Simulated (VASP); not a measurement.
# Lu2SiBr2 (Cmm2) in VASP: single point with PBE

Aim: the single point of Lu2SiBr2 with PBE.

Everything below comes from runs of VASP 6.6.1. Logs are shortened: lines on timing, memory, paths and dates and some standing lists are left out, and cuts for length are marked.

### 1 The cell of the first run

It takes space group Cmm2 (No. 35, orthorhombic). The conventional cell has a = 6.380 Å, b = 6.959 Å, c = 6.117 Å, α = 90.00°, β = 90.00°, γ = 90.00°. Lu (site symmetry 2) has 4 Br at 2.45 to 2.75 Å and 2 Lu at 3.19 Å within 3.2 Å. Within 4.8 Å of Si (site symmetry mm2) lie 12 Br at 3.39 to 4.76 Å and 8 Lu at 3.49 to 4.26 Å and 4 Si at 4.72 Å. Br (site symmetry mm2) has 1 Br at 2.09 Å and 4 Lu at 2.45 Å within 2.8 Å. Br (site symmetry mm2) has 1 Br at 2.09 Å and 4 Lu at 2.75 Å within 2.8 Å.

The cell was generated, and may not be a known phase.

### 2 Single point, PBE

Input file INCAR:

```
ALGO     = Normal         # electronic algorithm
EDIFF    = 1E-6           # SCF threshold, eV
ENCUT    = 520            # plane-wave cutoff, eV
GGA      = PE             # functional
ISIF     = 2              # what is computed and relaxed
ISMEAR   = 0              # smearing method
LASPH    = True           # aspherical terms in the spheres
LCHARG   = True           # write CHGCAR
LELF     = True           # ELF
LREAL    = False          # projectors in reciprocal space
LVHAR    = True         
LWAVE    = False          # write WAVECAR
NBANDS   = 42             # bands
NELM     = 100            # most SCF steps
PREC     = Accurate       # precision mode
SIGMA    = 0.1            # smearing width, eV
```

Input file KPOINTS:

```
k-points
0
Gamma
  4 4 4
```

Input file POSCAR:

```
Lu2SiBr2
1.0
    3.1900078500     -3.4795270800      0.0000000000
    3.1900078500      3.4795270800      0.0000000000
    0.0000000000      0.0000000000      6.1173250400
Lu Si Br
2 1 2
Direct
    0.0000000000      0.5000000000      0.9403637700
    0.5000000000      0.0000000000      0.9403637700
    0.0000000000      0.0000000000      0.5204559100
    0.5000000000      0.5000000000      0.0505635800
    0.5000000000      0.5000000000      0.7084730500
```

Potentials or basis: VASP PAW PBE potentials, release 64 (Lu, Si, Br).

Run with:

```
> cat potpaw_PBE.64/Lu/POTCAR potpaw_PBE.64/Si/POTCAR potpaw_PBE.64/Br/POTCAR > POTCAR
> mpirun -np 1 vasp_std > vasp.out
```

OUTCAR:

```text
EDIFF = 1E-6
   ENCUT = 520
   GGA = PE
   ISIF = 2
   ISMEAR = 0
   LASPH = True
   LREAL = False
   NELM = 100
   PREC = Accurate

 ion  position               nearest neighbor table
   1  0.000  0.500  0.940-   4 2.45   4 2.45   5 2.75   5 2.75   2 3.19   2 3.19   2 3.48   2 3.48

   2  0.500  0.000  0.940-   4 2.45   4 2.45   5 2.75   5 2.75   1 3.19   1 3.19   1 3.48   1 3.48

   3  0.000  0.000  0.520-
   4  0.500  0.500  0.051-   5 2.09   2 2.45   1 2.45   2 2.45   1 2.45
   5  0.500  0.500  0.708-   4 2.09   2 2.75   1 2.75   2 2.75   1 2.75

  LATTYP: Found a base centered orthorhombic cell.
 ALAT       =     6.3800157000
 B/A-ratio  =     1.0907581560
 C/A-ratio  =     0.9588260167

  Lattice vectors:

 A1 = (   3.1900078500,  -3.4795270800,   0.0000000000)
 A2 = (   3.1900078500,   3.4795270800,   0.0000000000)
 A3 = (   0.0000000000,   0.0000000000,   6.1173250400)

Analysis of symmetry for initial positions (statically):
=====================================================================
 Subroutine PRICEL returns:
 Original cell was already a primitive cell.

 Routine SETGRP: Setting up the symmetry group for a
 base centered orthorhombic supercell.

 Subroutine GETGRP returns: Found  4 space group operations
 (whereof  4 operations were pure point group operations)
 out of a pool of  8 trial point group operations.

The static configuration has the point symmetry C_2v.

Analysis of symmetry for dynamics (positions and initial velocities):
=====================================================================
 Subroutine PRICEL returns:
 Original cell was already a primitive cell.

 Routine SETGRP: Setting up the symmetry group for a
 base centered orthorhombic supercell.

 Subroutine GETGRP returns: Found  4 space group operations
 (whereof  4 operations were pure point group operations)
 out of a pool of  8 trial point group operations.

The dynamic configuration has the point symmetry C_2v.

 Subroutine INISYM returns: Found  4 space group operations
 (whereof  4 operations are pure point group operations),
 and found     1 'primitive' translations

----------------------------------------------------------------------------------------

                                     Primitive cell

  volume of cell :     135.8012

  direct lattice vectors                    reciprocal lattice vectors
     3.190007850 -3.479527080  0.000000000     0.156739426 -0.143697689  0.000000000
[... 88 lines left out ...]
   EDIFF  = 0.1E-05   stopping-criterion for ELM
   LREAL  =      F    real-space projection
   EDIFFG = 0.1E-04   stopping-criterion for IOM
   NSW    =      0    number of steps for IOM
   IBRION =     -1    ionic relax: 0-MD 1-quasi-New 2-CG
   NFREE  =      0    steps in history (QN), initial steepest desc. (CG)
   ISIF   =      2    stress and relaxation
   ISYM   =      2    0-nonsym 1-usesym 2-fastsym
   POTIM  = 0.5000    time-step for ionic-motion
   TEBEG  =    0.0;   TEEND  =   0.0 temperature during run
   PSTRESS=    0.0 pullay stress
   NELECT =      68.0000    total number of electrons
   NUPDOWN=      -1.0000    fix difference up-down
   EMIN   =  10.00;   EMAX   =-10.00  energy-range for DOS
   EFERMI =   0.00;   METHOD = LEGACY
   ISMEAR =     0;   SIGMA  =   0.10  broadening in eV -4-tet -1-fermi 0-gaus
   EFERMI_NEDOS =   21; number of points for ismear=-14 and -15
   IALGO  =     38    algorithm
   IMIX   =      4    mixing-type and parameters
     AMIX     =   0.40;   BMIX     =  1.00
     AMIX_MAG =   1.60;   BMIX_MAG =  1.00
  volume/ion in A,a.u.               =      27.16       183.29
  Fermi-wavevector in a.u.,A,eV,Ry     =   1.300000  2.456643 22.993840  1.690000
  Thomas-Fermi vector in A             =   2.431227
   LORBIT       =      0    0 simple, 1 ext, 2 COOP (PROOUT), +10 PAW based schemes
   GGA     = PE    functional components
   LHFCALC =     F    Hartree Fock is set to
   AEXX    =    0.0000 exact exchange contribution
   IVDW    =     0    specifies the selected vdW correction
   LEPSILON=     F    determine dielectric tensor
   LRPA    =     F    only Hartree local field effects (RPA)
 non-spin polarized calculation
 Gauss-broadening in eV      SIGMA  =   0.10
  energy-cutoff  :      520.00
  volume of cell :      135.80
 maximum number of plane-waves:      3684
   NGX = 17   NGY = 17   NGZ = 23

 number of electron      67.9999978 magnetization

 Free energy of the ion-electron system (eV)
  ---------------------------------------------------
  ext. energy  EPLUGINS =         0.00000000
  ---------------------------------------------------
  free energy    TOTEN  =       -10.60176299 eV

  energy without entropy =      -10.57104896  energy(sigma->0) =      -10.58640597

 E-fermi :   3.4532     XC(G=0):  -9.4845

 val. band max:        3.4484813567   @ k =   0.0000   0.0000   0.0000
 cond. band min:       3.4763953318   @ k =   0.5000   0.5000   0.0000
 fundamental gap:      0.0279139751
 Fermi energy:         3.4531577995

 k-point     1 :       0.0000    0.0000    0.0000
  band No.  band energies     occupation
      1     -53.3096      2.00000
      2     -53.2664      2.00000
      3     -24.6027      2.00000
      4     -24.4238      2.00000
      5     -24.1573      2.00000
      6     -24.0187      2.00000
[... 934 lines left out ...]
     41       6.5465      0.00000
     42       7.7670      0.00000

------------------------ aborting loop because EDIFF is reached ----------------------------------------

  FORCE on cell =-STRESS in cart. coord.  units (eV):
  Direction    XX          YY          ZZ          XY          YZ          ZX
  --------------------------------------------------------------------------------------
  -------------------------------------------------------------------------------------
  Total       13.9592860     12.6554290     25.9592952      0.0000000      0.0000000      0.0000000
  in kB      164.6911501    149.3082924    306.2668234      0.0000000      0.0000000      0.0000000
  external PRESSURE =     206.7554220 kB  Pullay stress =       0.0000000 kB

 VOLUME and BASIS-vectors are now :
 -----------------------------------------------------------------------------
  energy-cutoff  :      520.00
  volume of cell :      135.80
      direct lattice vectors                 reciprocal lattice vectors
     3.190007850 -3.479527080  0.000000000     0.156739426 -0.143697689  0.000000000
     3.190007850  3.479527080  0.000000000     0.156739426  0.143697689  0.000000000
     0.000000000  0.000000000  6.117325040     0.000000000  0.000000000  0.163470143

 POSITION                                       TOTAL-FORCE (eV/Angst)
 -----------------------------------------------------------------------------------
      1.59500      1.73976      5.75251         0.000000      0.000000     -1.478150
      1.59500     -1.73976      5.75251         0.000000      0.000000     -1.478150
      0.00000      0.00000      3.18380         0.000000      0.000000      1.023584
      3.19001      0.00000      0.30931        -0.000000      0.000000     17.619125
      3.19001      0.00000      4.33396         0.000000      0.000000    -15.686409
 -----------------------------------------------------------------------------------
    total drift:                               -0.000000     -0.000000     -0.004438

  FREE ENERGIE OF THE ION-ELECTRON SYSTEM (eV)
  ---------------------------------------------------
  free  energy   TOTEN  =       -10.6017629855 eV

  energy  without entropy=      -10.5710489644  energy(sigma->0) =      -10.58640597
```

OSZICAR:

```text
N       E                     dE             d eps       ncg     rms          rms(c)
DAV:   1     0.627170264237E+03    0.62717E+03   -0.26358E+04  2444   0.484E+03
DAV:   2     0.941708992642E+02   -0.53300E+03   -0.51011E+03  2028   0.776E+02
DAV:   3     0.152367353617E+01   -0.92647E+02   -0.90377E+02  2016   0.185E+02
DAV:   4    -0.102773041018E+02   -0.11801E+02   -0.11624E+02  2848   0.546E+01
DAV:   5    -0.110429604226E+02   -0.76566E+00   -0.76140E+00  2816   0.113E+01    0.240E+01
DAV:   6    -0.106755498702E+02    0.36741E+00   -0.11328E+00  2782   0.105E+01    0.146E+01
DAV:   7    -0.106164840181E+02    0.59066E-01   -0.70987E-01  2800   0.114E+01    0.866E-01
DAV:   8    -0.106035385281E+02    0.12945E-01   -0.23588E-01  2528   0.515E+00    0.888E-01
DAV:   9    -0.106014224397E+02    0.21161E-02   -0.27055E-02  2528   0.198E+00    0.473E-01
DAV:  10    -0.106016961006E+02   -0.27366E-03   -0.65077E-03  2742   0.584E-01    0.161E-01
DAV:  11    -0.106017249895E+02   -0.28889E-04   -0.86974E-04  2560   0.223E-01    0.611E-02
DAV:  12    -0.106017623879E+02   -0.37398E-04   -0.20272E-04  2372   0.177E-01    0.177E-02
DAV:  13    -0.106017604933E+02    0.18946E-05   -0.33770E-05  2648   0.120E-01    0.109E-02
DAV:  14    -0.106017630226E+02   -0.25293E-05   -0.94610E-06  2272   0.365E-02    0.473E-03
DAV:  15    -0.106017629855E+02    0.37060E-07   -0.17071E-06  1584   0.999E-03
   1 F= -.10601763E+02 E0= -.10586406E+02  d E =-.307140E-01
```

stdout:

```text
POSCAR found type information on POSCAR LuSiBr
 POSCAR found :  3 types and       5 ions
 scaLAPACK will be used
 LDA part: xc-table for (Slater+PW92), standard interpolation
 POSCAR, INCAR and KPOINTS ok, starting setup
 FFT: planning ... GRIDC
 FFT: planning ... GRID_SOFT
 FFT: planning ... GRID
 WAVECAR not read
 entering main loop
```

It took 5.6 min on 1 thread of Intel Xeon 8259CL, shared host; peak memory 0.31 GiB.

What came out:

| Property | Result |
| --- | --- |
| Free energy | -10.6018 eV |
| Pressure | 20.7 GPa |
| Largest force | 17.619 eV/Å |
| Band gap on the k mesh | zero (bands 34 and 35 overlap by 0.66 eV) |

Forces in eV/Å, atoms in the order of the input:
```
Lu    0.000   0.000  -1.478
Lu    0.000   0.000  -1.478
Si    0.000   0.000   1.024
Br    0.000   0.000  17.619
Br    0.000   0.000 -15.686
```

Caveat: the stress differs along the axes, from 15 to 31 GPa; spin-orbit coupling is left out, which moves the levels of the heavy elements; forces of over 1 eV/Å act on the atoms, so gaps and moduli don't describe the material at rest.

The gap in the log of VASP goes by the Fermi energy; the results here count the filled bands.